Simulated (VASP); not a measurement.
# GaAs in VASP: a series of runs, part 2 of 2

VASP 6.6.1. The steps go on from the part before.

## (6) Single point, PBE

INCAR reads:

```
  PREC = Accurate
  ENCUT = 400
  EDIFF = 1E-6
  ISMEAR = 0
  SIGMA = 0.02
  LREAL = F
  LASPH = T
  NELM = 120
  ALGO = Normal
  ISIF = 2
  LWAVE = F
  LCHARG = F
  LDIPOL = T
  IDIPOL = 3
  DIPOL = 0.5 0.5 0.500
  GGA = PE
  NBANDS = 16
  GGA_COMPAT = F
  NELMDL = -8
```

KPOINTS reads:

```
regular mesh
0
Gamma
  9 9 1
```

POSCAR reads:

```
GaAs
1.0
    4.2480000000      0.0000000000      0.0000000000
   -2.1240000000      3.6788759153      0.0000000000
    0.0000000000      0.0000000000     28.0000000000
Ga As
1 1
Direct
    0.3333333333      0.6666666667      0.5127500000
    0.6666666667      0.3333333333      0.4872500000
```

Potentials or basis: VASP PAW PBE potentials, release 64 (Ga_d, As).

The run is started by

```
> cat potpaw_PBE.64/Ga_d/POTCAR potpaw_PBE.64/As/POTCAR > POTCAR
> mpirun -np 1 vasp_std > vasp.out
```

OUTCAR:

```text
PREC = Accurate
   ENCUT = 400
   EDIFF = 1E-6
   ISMEAR = 0
   LREAL = F
   LASPH = T
   NELM = 120
   ISIF = 2
   GGA = PE
   NELMDL = -8

 ion  position               nearest neighbor table
   1  0.333  0.667  0.513-   2 2.55   2 2.55   2 2.55
   2  0.667  0.333  0.487-   1 2.55   1 2.55   1 2.55

  LATTYP: Found a hexagonal cell.
 ALAT       =     4.2480000000
 C/A-ratio  =     6.5913370998

  Lattice vectors:

 A1 = (   4.2480000000,   0.0000000000,   0.0000000000)
 A2 = (  -2.1240000000,   3.6788759153,   0.0000000000)
 A3 = (   0.0000000000,   0.0000000000,  28.0000000000)

Analysis of symmetry for initial positions (statically):
=====================================================================
 Subroutine PRICEL returns:
 Original cell was already a primitive cell.

 Routine SETGRP: Setting up the symmetry group for a
 hexagonal supercell.

 Subroutine GETGRP returns: Found  6 space group operations
 (whereof  6 operations were pure point group operations)
 out of a pool of 24 trial point group operations.

The static configuration has the point symmetry C_3v.

Analysis of symmetry for dynamics (positions and initial velocities):
=====================================================================
 Subroutine PRICEL returns:
 Original cell was already a primitive cell.

 Routine SETGRP: Setting up the symmetry group for a
 hexagonal supercell.

 Subroutine GETGRP returns: Found  6 space group operations
 (whereof  6 operations were pure point group operations)
 out of a pool of 24 trial point group operations.

The dynamic configuration has the point symmetry C_3v.

 Subroutine INISYM returns: Found  6 space group operations
 (whereof  6 operations are pure point group operations),
 and found     1 'primitive' translations

----------------------------------------------------------------------------------------

                                     Primitive cell

  volume of cell :     437.5802

  direct lattice vectors                    reciprocal lattice vectors
     4.248000000  0.000000000  0.000000000     0.235404896  0.135911080  0.000000000
    -2.124000000  3.678875915  0.000000000     0.000000000  0.271822161  0.000000000
     0.000000000  0.000000000 28.000000000     0.000000000  0.000000000  0.035714286

  length of vectors
     4.248000000  4.248000000 28.000000000     0.271822161  0.271822161  0.035714286

  position of ions in fractional coordinates (direct lattice)
     0.333333333  0.666666667  0.512750000
     0.666666667  0.333333333  0.487250000

  ion indices of the primitive-cell ions
   primitive index   ion index
                 1           1
                 2           2

----------------------------------------------------------------------------------------

 KPOINTS: regular mesh

Automatic generation of k-mesh.
 Grid dimensions read from file:
 generate k-points for:    9    9    1

 Generating k-lattice:

  Cartesian coordinates                     Fractional coordinates (reciprocal lattice)
     0.026156100  0.015101231  0.000000000     0.111111111  0.000000000  0.000000000
[... 24 lines left out ...]
  0.444444  0.111111  0.000000      6.000000
  0.222222  0.222222  0.000000      6.000000
  0.333333  0.222222  0.000000     12.000000
  0.333333  0.333333  0.000000      2.000000
   k-points           NKPTS =     12   k-points in BZ     NKDIM =     12   number of bands    NBANDS=     16
   number of dos      NEDOS =    301   number of ions     NIONS =      2
   total plane-waves  NPLWV = 150528
   dimension x,y,z NGX =    28 NGY =   28 NGZ =  192
   dimension x,y,z NGXF=    56 NGYF=   56 NGZF=  384
   ions per type =               1   1
   NGX,Y,Z   is equivalent  to a cutoff of  10.96, 10.96, 11.40 a.u.
   NGXF,Y,Z  is equivalent  to a cutoff of  21.92, 21.92, 22.80 a.u.
 SYSTEM =  unknown system
   PREC   = accura    normal or accurate (medium, high low for compatibility)
   ISTART =      0    job   : 0-new  1-cont  2-samecut
   ICHARG =      2    charge: 1-file 2-atom 10-const
   ISPIN  =      1    spin polarized calculation?
   LNONCOLLINEAR =      F non collinear calculations
   LSORBIT =      F    spin-orbit coupling
   LASPH  =      T    aspherical Exc in radial PAW
   ENCUT  =  400.0 eV  29.40 Ry    5.42 a.u.   6.93  6.93 45.66*2*pi/ulx,y,z
   NELM   =    120;   NELMIN=  2; NELMDL= -8     # of ELM steps
   EDIFF  = 0.1E-05   stopping-criterion for ELM
   LREAL  =      F    real-space projection
   EDIFFG = 0.1E-04   stopping-criterion for IOM
   NSW    =      0    number of steps for IOM
   IBRION =     -1    ionic relax: 0-MD 1-quasi-New 2-CG
   NFREE  =      0    steps in history (QN), initial steepest desc. (CG)
   ISIF   =      2    stress and relaxation
   ISYM   =      2    0-nonsym 1-usesym 2-fastsym
   POTIM  = 0.5000    time-step for ionic-motion
   TEBEG  =    0.0;   TEEND  =   0.0 temperature during run
   PSTRESS=    0.0 pullay stress
   NELECT =      18.0000    total number of electrons
   NUPDOWN=      -1.0000    fix difference up-down
   EMIN   =  10.00;   EMAX   =-10.00  energy-range for DOS
   EFERMI =   0.00;   METHOD = LEGACY
   ISMEAR =     0;   SIGMA  =   0.02  broadening in eV -4-tet -1-fermi 0-gaus
   EFERMI_NEDOS =   21; number of points for ismear=-14 and -15
   IALGO  =     38    algorithm
   IMIX   =      4    mixing-type and parameters
     AMIX     =   0.40;   BMIX     =  1.00
     AMIX_MAG =   1.60;   BMIX_MAG =  1.00
  volume/ion in A,a.u.               =     218.79      1476.47
  Fermi-wavevector in a.u.,A,eV,Ry     =   0.565127  1.067936  4.345280  0.319369
  Thomas-Fermi vector in A             =   1.602976
   LORBIT       =      0    0 simple, 1 ext, 2 COOP (PROOUT), +10 PAW based schemes
   GGA     = PE    functional components
   LHFCALC =     F    Hartree Fock is set to
   AEXX    =    0.0000 exact exchange contribution
   IVDW    =     0    specifies the selected vdW correction
   LEPSILON=     F    determine dielectric tensor
   LRPA    =     F    only Hartree local field effects (RPA)
 non-spin polarized calculation
 Gauss-broadening in eV      SIGMA  =   0.02
  energy-cutoff  :      400.00
  volume of cell :      437.58
 maximum number of plane-waves:      7978
 NGX is ok and might be reduce to    28
   NGX = 13   NGY = 13   NGZ = 91

 dipolmoment           0.000000      0.000000      0.000004 electrons x Angstroem

 number of electron      18.0000016 magnetization

 dipolmoment           0.000000      0.000000     -0.070973 electrons x Angstroem

 Free energy of the ion-electron system (eV)
  ---------------------------------------------------
  ext. energy  EPLUGINS =         0.00000000
  ---------------------------------------------------
  free energy    TOTEN  =        -7.28420701 eV

  energy without entropy =       -7.28420701  energy(sigma->0) =       -7.28420701

 E-fermi :  -4.1655     XC(G=0):  -1.5391

 val. band max:       -4.2862600886   @ k =   0.3333   0.3333   0.0000
 cond. band min:      -3.5772349210   @ k =   0.0000   0.0000   0.0000
 fundamental gap:      0.7090251675
 Fermi energy:        -4.1654829812

 k-point     1 :       0.0000    0.0000    0.0000
  band No.  band energies     occupation
      1     -18.6135      2.00000
      2     -18.5472      2.00000
      3     -18.5472      2.00000
      4     -18.4625      2.00000
      5     -18.4625      2.00000
      6     -14.7172      2.00000
[... 205 lines left out ...]
      3     -18.5513      2.00000
      4     -18.4770      2.00000
      5     -18.4451      2.00000
      6     -13.4757      2.00000
[... 8 lines left out ...]
     15       3.2267      0.00000
     16       3.3017      0.00000

------------------------ aborting loop because EDIFF is reached ----------------------------------------

 vacuum level on the upper side and lower side of the slab       (xc-potential included)        -0.411         0.395

  FORCE on cell =-STRESS in cart. coord.  units (eV):
  Direction    XX          YY          ZZ          XY          YZ          ZX
  --------------------------------------------------------------------------------------
  -------------------------------------------------------------------------------------
  Total       -2.7327356     -2.7327356     -0.4800041      0.0000000      0.0000000     -0.0000000
  in kB      -10.0057699    -10.0057699     -1.7575103      0.0000000      0.0000000     -0.0000000
  external PRESSURE =      -7.2563500 kB  Pullay stress =       0.0000000 kB

 VOLUME and BASIS-vectors are now :
 -----------------------------------------------------------------------------
  energy-cutoff  :      400.00
  volume of cell :      437.58
      direct lattice vectors                 reciprocal lattice vectors
     4.248000000  0.000000000  0.000000000     0.235404896  0.135911080  0.000000000
    -2.124000000  3.678875915  0.000000000     0.000000000  0.271822161  0.000000000
     0.000000000  0.000000000 28.000000000     0.000000000  0.000000000  0.035714286

 POSITION                                       TOTAL-FORCE (eV/Angst)
 -----------------------------------------------------------------------------------
     -0.00000      2.45258     14.35700         0.000000     -0.000000     -0.591282
      2.12400      1.22629     13.64300        -0.000000      0.000000      0.591282
 -----------------------------------------------------------------------------------
    total drift:                                0.000003     -0.000002      0.000241

  FREE ENERGIE OF THE ION-ELECTRON SYSTEM (eV)
  ---------------------------------------------------
  free  energy   TOTEN  =        -7.2842070058 eV

  energy  without entropy=       -7.2842070058  energy(sigma->0) =       -7.28420701

 vacuum level on the upper side and lower side of the slab         0.461         1.285
```

stdout:

```text
POSCAR found type information on POSCAR GaAs
 POSCAR found :  2 types and       2 ions
 scaLAPACK will be used
 LDA part: xc-table for (Slater+PW92), standard interpolation
 POSCAR, INCAR and KPOINTS ok, starting setup
 FFT: planning ... GRIDC
 FFT: planning ... GRID_SOFT
 FFT: planning ... GRID
 WAVECAR not read
 entering main loop
```

Run time: 4.8 min. Hardware: 1 thread of Intel Xeon 8259CL, shared host; peak memory 0.4 GiB.

What came out:

```
Free energy            : -7.2842 eV
Largest force          : 0.591 eV/Å
Band gap on the k mesh : 0.71 eV, indirect (least direct gap 0.75 eV)
```

Forces in eV/Å, atoms in the order of the input:
```
Ga   0.000  0.000 -0.591
As   0.000  0.000  0.591
```

## (7) Single point, PBE

INCAR reads:

```
SYSTEM = GaAs
  ALGO = Normal
  DIPOL = 0.5 0.5 0.500
  EDIFF = 1E-6
  ENCUT = 400
  GGA = PE
  GGA_COMPAT = .FALSE.
  IDIPOL = 3
  ISIF = 2
  ISMEAR = 0
  LASPH = .TRUE.
  LCHARG = .FALSE.
  LDIPOL = .TRUE.
  LREAL = .FALSE.
  LWAVE = .FALSE.
  NBANDS = 16
  NELM = 120
  NELMDL = -8
  PREC = Accurate
  SIGMA = 0.02
```

KPOINTS reads:

```
k-points
0
G
  9 9 1
  0 0 0
```

POSCAR reads:

```
GaAs
1.0
    4.2480000000      0.0000000000      0.0000000000
   -2.1240000000      3.6788759153      0.0000000000
    0.0000000000      0.0000000000     28.0000000000
Ga As
1 1
Direct
    0.3333333333      0.6666666667      0.5178571429
    0.6666666667      0.3333333333      0.4821428571
```

The run is started by

```
> cat potpaw_PBE.64/Ga_d/POTCAR potpaw_PBE.64/As/POTCAR > POTCAR
> mpirun -np 1 vasp_std > vasp.out
```

It took 4.4 min on 1 thread of Intel Xeon 8259CL, shared host; peak memory 0.4 GiB.

Results (log left out):

| Item | Value |
| --- | --- |
| Free energy | -6.9572 eV |
| Largest force | 1.712 eV/Å |
| Band gap on the k mesh | 0.67 eV, indirect (least direct gap 0.83 eV) |

Forces on the atoms (eV/Å):
```
Ga   0.000  0.000 -1.712
As   0.000  0.000  1.712
```

Levels at points of the mesh, in eV from the valence-band top:
| k point | band 7 | band 8 | band 9 | band 10 | band 11 | band 12 |
| --- | --- | --- | --- | --- | --- | --- |
| (0.00, 0.00, 0.00) | -3.57 | 0.00 | 0.00 | 0.83 | 2.17 | 4.04 |
